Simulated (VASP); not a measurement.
# AlN in VASP: notebook

The runs below take AlN through single point, with LDA.

Everything below comes from runs of VASP 6.6.1. Logs are shortened: lines on timing, memory, paths and dates and some standing lists are left out, and cuts for length are marked.

## 1. The cell of the first run

The cell holds a slab with vacuum, 2 atoms: a = 2.947 Å, b = 2.947 Å, c = 28.000 Å, α = 90.00°, β = 90.00°, γ = 120.00°.

## 2. Single point, LDA

Contents of INCAR:

```
PREC = Accurate
ENCUT = 520
EDIFF = 1E-6
ISMEAR = 0
SIGMA = 0.02
LREAL = F
LASPH = T
NELM = 120
ALGO = Normal
ISIF = 2
LWAVE = F
LCHARG = F
LDIPOL = T
IDIPOL = 3
DIPOL = 0.5 0.5 0.500
NBANDS = 11
GGA_COMPAT = F
NELMDL = -8
```

Contents of KPOINTS:

```
Automatic mesh
0
Gamma
  9 9 1
```

Contents of POSCAR:

```
AlN
1.0
    2.9470000000      0.0000000000      0.0000000000
   -1.4735000000      2.5521768649      0.0000000000
    0.0000000000      0.0000000000     28.0000000000
Al N
1 1
Direct
    0.3333333333      0.6666666667      0.5025535714
    0.6666666667      0.3333333333      0.4974464286
```

Potentials or basis: VASP PAW LDA potentials, release 64 (Al, N).

Run with:

```console
$ cat potpaw_LDA.64/Al/POTCAR potpaw_LDA.64/N/POTCAR > POTCAR
$ mpirun -np 1 vasp_std > vasp.out
```

OUTCAR:

```text
PREC = Accurate
   ENCUT = 520
   EDIFF = 1E-6
   ISMEAR = 0
   LREAL = F
   LASPH = T
   NELM = 120
   ISIF = 2
   NELMDL = -8

 ion  position               nearest neighbor table
   1  0.333  0.667  0.503-   2 1.71   2 1.71   2 1.71
   2  0.667  0.333  0.497-   1 1.71   1 1.71   1 1.71

  LATTYP: Found a hexagonal cell.
 ALAT       =     2.9470000000
 C/A-ratio  =     9.5011876485

  Lattice vectors:

 A1 = (   2.9470000000,   0.0000000000,   0.0000000000)
 A2 = (  -1.4735000000,   2.5521768649,   0.0000000000)
 A3 = (   0.0000000000,   0.0000000000,  28.0000000000)

Analysis of symmetry for initial positions (statically):
=====================================================================
 Subroutine PRICEL returns:
 Original cell was already a primitive cell.

 Routine SETGRP: Setting up the symmetry group for a
 hexagonal supercell.

 Subroutine GETGRP returns: Found  6 space group operations
 (whereof  6 operations were pure point group operations)
 out of a pool of 24 trial point group operations.

The static configuration has the point symmetry C_3v.

Analysis of symmetry for dynamics (positions and initial velocities):
=====================================================================
 Subroutine PRICEL returns:
 Original cell was already a primitive cell.

 Routine SETGRP: Setting up the symmetry group for a
 hexagonal supercell.

 Subroutine GETGRP returns: Found  6 space group operations
 (whereof  6 operations were pure point group operations)
 out of a pool of 24 trial point group operations.

The dynamic configuration has the point symmetry C_3v.

 Subroutine INISYM returns: Found  6 space group operations
 (whereof  6 operations are pure point group operations),
 and found     1 'primitive' translations

----------------------------------------------------------------------------------------

                                     Primitive cell

  volume of cell :     210.5954

  direct lattice vectors                    reciprocal lattice vectors
     2.947000000  0.000000000  0.000000000     0.339328130  0.195911187  0.000000000
    -1.473500000  2.552176865  0.000000000     0.000000000  0.391822375  0.000000000
     0.000000000  0.000000000 28.000000000     0.000000000  0.000000000  0.035714286

  length of vectors
     2.947000000  2.947000000 28.000000000     0.391822375  0.391822375  0.035714286

  position of ions in fractional coordinates (direct lattice)
     0.333333333  0.666666667  0.502553571
     0.666666667  0.333333333  0.497446429

  ion indices of the primitive-cell ions
   primitive index   ion index
                 1           1
                 2           2

----------------------------------------------------------------------------------------

 KPOINTS: Automatic mesh

Automatic generation of k-mesh.
 Grid dimensions read from file:
 generate k-points for:    9    9    1

 Generating k-lattice:

  Cartesian coordinates                     Fractional coordinates (reciprocal lattice)
     0.037703126  0.021767910  0.000000000     0.111111111  0.000000000  0.000000000
     0.000000000  0.043535819  0.000000000     0.000000000  0.111111111  0.000000000
     0.000000000  0.000000000  0.035714286     0.000000000  0.000000000  1.000000000

  Length of vectors
     0.043535819  0.043535819  0.035714286

  Shift w.r.t. Gamma in fractional coordinates (k-lattice)
     0.000000000  0.000000000  0.000000000

 Subroutine IBZKPT returns following result:
 ===========================================

 Found     12 irreducible k-points:

 Following reciprocal coordinates:
            Coordinates               Weight
  0.000000  0.000000  0.000000      1.000000
  0.111111 -0.000000  0.000000      6.000000
  0.222222 -0.000000  0.000000      6.000000
  0.333333 -0.000000  0.000000      6.000000
  0.444444 -0.000000  0.000000      6.000000
  0.111111  0.111111  0.000000      6.000000
  0.222222  0.111111  0.000000     12.000000
  0.333333  0.111111  0.000000     12.000000
  0.444444  0.111111  0.000000      6.000000
  0.222222  0.222222  0.000000      6.000000
  0.333333  0.222222  0.000000     12.000000
  0.333333  0.333333  0.000000      2.000000
   k-points           NKPTS =     12   k-points in BZ     NKDIM =     12   number of bands    NBANDS=     11
   number of dos      NEDOS =    301   number of ions     NIONS =      2
   total plane-waves  NPLWV = 120960
   dimension x,y,z NGX =    24 NGY =   24 NGZ =  210
   dimension x,y,z NGXF=    48 NGYF=   48 NGZF=  420
   ions per type =               1   1
   NGX,Y,Z   is equivalent  to a cutoff of  13.54, 13.54, 12.47 a.u.
   NGXF,Y,Z  is equivalent  to a cutoff of  27.08, 27.08, 24.94 a.u.
 SYSTEM =  unknown system
   PREC   = accura    normal or accurate (medium, high low for compatibility)
   ISTART =      0    job   : 0-new  1-cont  2-samecut
   ICHARG =      2    charge: 1-file 2-atom 10-const
   ISPIN  =      1    spin polarized calculation?
   LNONCOLLINEAR =      F non collinear calculations
   LSORBIT =      F    spin-orbit coupling
   LASPH  =      T    aspherical Exc in radial PAW
   ENCUT  =  520.0 eV  38.22 Ry    6.18 a.u.   5.48  5.48 52.06*2*pi/ulx,y,z
   NELM   =    120;   NELMIN=  2; NELMDL= -8     # of ELM steps
   EDIFF  = 0.1E-05   stopping-criterion for ELM
   LREAL  =      F    real-space projection
   EDIFFG = 0.1E-04   stopping-criterion for IOM
   NSW    =      0    number of steps for IOM
   IBRION =     -1    ionic relax: 0-MD 1-quasi-New 2-CG
   NFREE  =      0    steps in history (QN), initial steepest desc. (CG)
   ISIF   =      2    stress and relaxation
   ISYM   =      2    0-nonsym 1-usesym 2-fastsym
   POTIM  = 0.5000    time-step for ionic-motion
   TEBEG  =    0.0;   TEEND  =   0.0 temperature during run
   PSTRESS=    0.0 pullay stress
   NELECT =       8.0000    total number of electrons
   NUPDOWN=      -1.0000    fix difference up-down
   EMIN   =  10.00;   EMAX   =-10.00  energy-range for DOS
   EFERMI =   0.00;   METHOD = LEGACY
   ISMEAR =     0;   SIGMA  =   0.02  broadening in eV -4-tet -1-fermi 0-gaus
   EFERMI_NEDOS =   21; number of points for ismear=-14 and -15
   IALGO  =     38    algorithm
   IMIX   =      4    mixing-type and parameters
     AMIX     =   0.40;   BMIX     =  1.00
     AMIX_MAG =   1.60;   BMIX_MAG =  1.00
  volume/ion in A,a.u.               =     105.30       710.58
  Fermi-wavevector in a.u.,A,eV,Ry     =   0.550328  1.039970  4.120677  0.302861
  Thomas-Fermi vector in A             =   1.581848
   LORBIT       =      0    0 simple, 1 ext, 2 COOP (PROOUT), +10 PAW based schemes
   GGA     = CA    functional components
   LHFCALC =     F    Hartree Fock is set to
   AEXX    =    0.0000 exact exchange contribution
   IVDW    =     0    specifies the selected vdW correction
   LEPSILON=     F    determine dielectric tensor
   LRPA    =     F    only Hartree local field effects (RPA)
 non-spin polarized calculation
 Gauss-broadening in eV      SIGMA  =   0.02
  energy-cutoff  :      520.00
  volume of cell :      210.60
 maximum number of plane-waves:      5781
 NGX is ok and might be reduce to    24
   NGX = 11   NGY = 11   NGZ =105

 number of electron       8.0000002 magnetization

 dipolmoment           0.000000      0.000000     -0.052688 electrons x Angstroem

 Free energy of the ion-electron system (eV)
  ---------------------------------------------------
  ext. energy  EPLUGINS =         0.00000000
  ---------------------------------------------------
  free energy    TOTEN  =       -14.76910342 eV

  energy without entropy =      -14.76910342  energy(sigma->0) =      -14.76910342

 E-fermi :  -4.4443     XC(G=0):  -1.6073

 val. band max:       -4.6025563899   @ k =   0.3333   0.3333   0.0000
 cond. band min:      -1.5780983312   @ k =   0.0000   0.0000   0.0000
 fundamental gap:      3.0244580587
 Fermi energy:        -4.4442831465

 k-point     1 :       0.0000    0.0000    0.0000
  band No.  band energies     occupation
      1     -18.5509      2.00000
      2      -7.3002      2.00000
      3      -5.0379      2.00000
      4      -5.0379      2.00000
      5      -1.5781      0.00000
      6       0.4906      0.00000
      7       0.8394      0.00000
      8       1.3784      0.00000
      9       1.7640      0.00000
     10       2.3598      0.00000
     11       2.5618      0.00000

 k-point     2 :       0.1111   -0.0000    0.0000
  band No.  band energies     occupation
      1     -18.3855      2.00000
      2      -7.1061      2.00000
      3      -5.6965      2.00000
      4      -5.1366      2.00000
      5      -1.2181      0.00000
      6       0.7861      0.00000
      7       1.1212      0.00000
      8       1.6257      0.00000
      9       2.0562      0.00000
     10       2.6197      0.00000
     11       2.8578      0.00000

 k-point     3 :       0.2222   -0.0000    0.0000
  band No.  band energies     occupation
      1     -17.9256      2.00000
      2      -7.1165      2.00000
      3      -6.5385      2.00000
      4      -5.3722      2.00000
      5      -0.3963      0.00000
      6       1.6338      0.00000
      7       1.8904      0.00000
      8       2.3254      0.00000
      9       2.9099      0.00000
     10       3.3372      0.00000
     11       3.7044      0.00000

 k-point     4 :       0.3333   -0.0000    0.0000
  band No.  band energies     occupation
      1     -17.3027      2.00000
      2      -8.5556      2.00000
      3      -5.7531      2.00000
      4      -5.6189      2.00000
      5       0.5594      0.00000
      6       2.3543      0.00000
      7       3.0880      0.00000
      8       3.5233      0.00000
      9       4.2270      0.00000
     10       4.3769      0.00000
     11       4.6444      0.00000

 k-point     5 :       0.4444   -0.0000    0.0000
  band No.  band energies     occupation
      1     -16.8047      2.00000
      2      -9.5081      2.00000
      3      -5.7696      2.00000
      4      -5.0682      2.00000
      5       0.8568      0.00000
      6       2.3915      0.00000
      7       4.4231      0.00000
      8       5.0077      0.00000
      9       5.3243      0.00000
     10       5.9336      0.00000
     11       6.3290      0.00000

 k-point     6 :       0.1111    0.1111    0.0000
  band No.  band energies     occupation
      1     -18.0722      2.00000
      2      -6.7658      2.00000
      3      -6.6002      2.00000
      4      -5.3929      2.00000
      5      -0.6359      0.00000
      6       1.3603      0.00000
      7       1.6530      0.00000
      8       2.0998      0.00000
      9       2.6303      0.00000
     10       3.1087      0.00000
     11       3.4368      0.00000

 k-point     7 :       0.2222    0.1111    0.0000
  band No.  band energies     occupation
      1     -17.5249      2.00000
      2      -7.9133      2.00000
      3      -6.0422      2.00000
      4      -5.8191      2.00000
      5       0.2810      0.00000
      6       2.3294      0.00000
      7       2.5679      0.00000
      8       3.0359      0.00000
      9       3.7499      0.00000
     10       4.0186      0.00000
     11       4.5240      0.00000

 k-point     8 :       0.3333    0.1111    0.0000
  band No.  band energies     occupation
      1     -16.9433      2.00000
      2      -9.0287      2.00000
      3      -6.1665      2.00000
      4      -5.2691      2.00000
      5       0.9857      0.00000
      6       2.6750      0.00000
      7       4.1560      0.00000
      8       4.5165      0.00000
      9       4.7032      0.00000
     10       5.3104      0.00000
     11       5.5685      0.00000

 k-point     9 :       0.4444    0.1111    0.0000
  band No.  band energies     occupation
      1     -16.6740      2.00000
      2      -9.4922      2.00000
      3      -6.2957      2.00000
      4      -4.8837      2.00000
      5       0.9794      0.00000
      6       2.8970      0.00000
      7       4.7090      0.00000
      8       5.5916      0.00000
      9       6.4632      0.00000
     10       6.5270      0.00000
     11       6.7311      0.00000

 k-point    10 :       0.2222    0.2222    0.0000
  band No.  band energies     occupation
      1     -17.0027      2.00000
      2      -8.5970      2.00000
      3      -6.6567      2.00000
      4      -5.3548      2.00000
      5       1.0542      0.00000
      6       2.9591      0.00000
      7       3.9322      0.00000
      8       4.3517      0.00000
      9       4.9343      0.00000
     10       5.1414      0.00000
     11       5.2735      0.00000

 k-point    11 :       0.3333    0.2222    0.0000
  band No.  band energies     occupation
      1     -16.6081      2.00000
      2      -8.9992      2.00000
      3      -7.2850      2.00000
      4      -4.7992      2.00000
      5       1.3954      0.00000
      6       3.6803      0.00000
      7       4.4867      0.00000
      8       5.7266      0.00000
      9       5.9258      0.00000
     10       6.2522      0.00000
     11       6.9024      0.00000

 k-point    12 :       0.3333    0.3333    0.0000
  band No.  band energies     occupation
      1     -16.4711      2.00000
      2      -8.4527      2.00000
      3      -8.2830      2.00000
      4      -4.6026      2.00000
      5       1.7942      0.00000
      6       3.4985      0.00000
      7       4.8384      0.00000
      8       5.9298      0.00000
      9       6.4193      0.00000
     10       7.9919      0.00000
     11       8.2614      0.00000

------------------------ aborting loop because EDIFF is reached ----------------------------------------

 vacuum level on the upper side and lower side of the slab       (xc-potential included)        -0.632         0.612

  FORCE on cell =-STRESS in cart. coord.  units (eV):
  Direction    XX          YY          ZZ          XY          YZ          ZX
  --------------------------------------------------------------------------------------
  -------------------------------------------------------------------------------------
  Total        6.1636034      6.1636034     -0.1034133     -0.0000000      0.0000000     -0.0000000
  in kB       46.8917385     46.8917385     -0.7867525     -0.0000000      0.0000000     -0.0000000
  external PRESSURE =      30.9989082 kB  Pullay stress =       0.0000000 kB

 VOLUME and BASIS-vectors are now :
 -----------------------------------------------------------------------------
  energy-cutoff  :      520.00
  volume of cell :      210.60
      direct lattice vectors                 reciprocal lattice vectors
     2.947000000  0.000000000  0.000000000     0.339328130  0.195911187  0.000000000
    -1.473500000  2.552176865  0.000000000     0.000000000  0.391822375  0.000000000
     0.000000000  0.000000000 28.000000000     0.000000000  0.000000000  0.035714286

 POSITION                                       TOTAL-FORCE (eV/Angst)
 -----------------------------------------------------------------------------------
     -0.00000      1.70145     14.07150        -0.000000      0.000000     -0.636113
      1.47350      0.85073     13.92850         0.000000     -0.000000      0.636113
 -----------------------------------------------------------------------------------
    total drift:                                0.000000     -0.000000      0.000079

  FREE ENERGIE OF THE ION-ELECTRON SYSTEM (eV)
  ---------------------------------------------------
  free  energy   TOTEN  =       -14.7691034193 eV

  energy  without entropy=      -14.7691034193  energy(sigma->0) =      -14.76910342

 vacuum level on the upper side and lower side of the slab         0.447         1.716
```

Wall time 42 s (1 thread of Intel Xeon (Emerald Rapids), shared host); peak memory 0.25 GiB.

What came out:

* Free energy: -14.7691 eV
* Largest force: 0.636 eV/Å
* Band gap on the k mesh: 3.02 eV (least direct gap 3.46 eV)

Forces in eV/Å, atoms in the order of the input:
```
Al   0.000  0.000 -0.636
N    0.000  0.000  0.636
```

## 3. Single point, LDA

This run uses another cell than the first one.

INCAR, as its differences from that of step 2:

```diff
@@ -15,2 +15,3 @@
 DIPOL = 0.5 0.5 0.500
+GGA = CA
 NBANDS = 11
```

KPOINTS is that of step 2.

Contents of POSCAR:

```
AlN
1.0
    3.1950000000      0.0000000000      0.0000000000
   -1.5975000000      2.7669511651      0.0000000000
    0.0000000000      0.0000000000     28.0000000000
Al N
1 1
Direct
    0.3333333333      0.6666666667      0.5178571429
    0.6666666667      0.3333333333      0.4821428571
```

Potentials or basis: VASP PAW LDA potentials, release 64 (Al, N).

Run with:

```console
$ cat potpaw_LDA.64/Al/POTCAR potpaw_LDA.64/N/POTCAR > POTCAR
$ mpirun -np 1 vasp_std > vasp.out
```

It took 32 s on 1 thread of Intel Xeon (Emerald Rapids), shared host; peak memory 0.26 GiB.

It converged, with:

| Quantity | Value |
| --- | --- |
| Free energy | -11.7009 eV |
| Largest force | 6.229 eV/Å |
| Band gap on the k mesh | zero (bands 4 and 5 overlap by 0.01 eV) |

Forces on the atoms (eV/Å):
```
Al   0.000  0.000 -6.229
N    0.000  0.000  6.229
```

Levels at points of the mesh, in eV from the Fermi level:
```csv
k point,band 1,band 2,band 3,band 4,band 5,band 6,band 7,band 8,band 9
"(0.00, 0.00, 0.00)",-13.26,-4.64,-0.19,0.02,0.02,2.75,3.47,4.30,5.35
```

## 4. Single point, LDA

This run uses another cell than the first one.

Contents of INCAR:

```
SYSTEM = AlN
  ALGO = Normal
  DIPOL = 0.5 0.5 0.500
  EDIFF = 1E-6
  ENCUT = 520
  GGA_COMPAT = .FALSE.
  IDIPOL = 3
  ISIF = 2
  ISMEAR = 0
  LASPH = .TRUE.
  LCHARG = .FALSE.
  LDIPOL = .TRUE.
  LREAL = .FALSE.
  LWAVE = .FALSE.
  NBANDS = 11
  NELM = 120
  NELMDL = -8
  PREC = Accurate
  SIGMA = 0.02
```

Contents of KPOINTS:

```
k-points
0
G
  9 9 1
  0 0 0
```

Contents of POSCAR:

```
AlN
1.0
    3.2450000000      0.0000000000      0.0000000000
   -1.6225000000      2.8102524353      0.0000000000
    0.0000000000      0.0000000000     28.0000000000
Al N
1 1
Direct
    0.3333333333      0.6666666667      0.5127500000
    0.6666666667      0.3333333333      0.4872500000
```

Run with:

```console
$ cat potpaw_LDA.64/Al/POTCAR potpaw_LDA.64/N/POTCAR > POTCAR
$ mpirun -np 1 vasp_std > vasp.out
```

It took 71 s on 1 thread of Intel Xeon 8481C, shared host; peak memory 0.27 GiB.

The run converged. Its results:

| Item | Value |
| --- | --- |
| Free energy | -13.1724 eV |
| Largest force | 4.733 eV/Å |
| Band gap on the k mesh | 1.11 eV |

Forces in eV/Å, atoms in the order of the input:
```
Al   0.000  0.000 -4.733
N    0.000  0.000  4.733
```

Levels at points of the mesh, in eV from the valence-band top:
| k point | band 2 | band 3 | band 4 | band 5 | band 6 | band 7 |
| --- | --- | --- | --- | --- | --- | --- |
| (0.00, 0.00, 0.00) | -3.11 | 0.00 | 0.00 | 1.11 | 3.81 | 4.36 |

[end of part 1 of 2]

The gap in the log of VASP goes by the Fermi energy; the results here count the filled bands.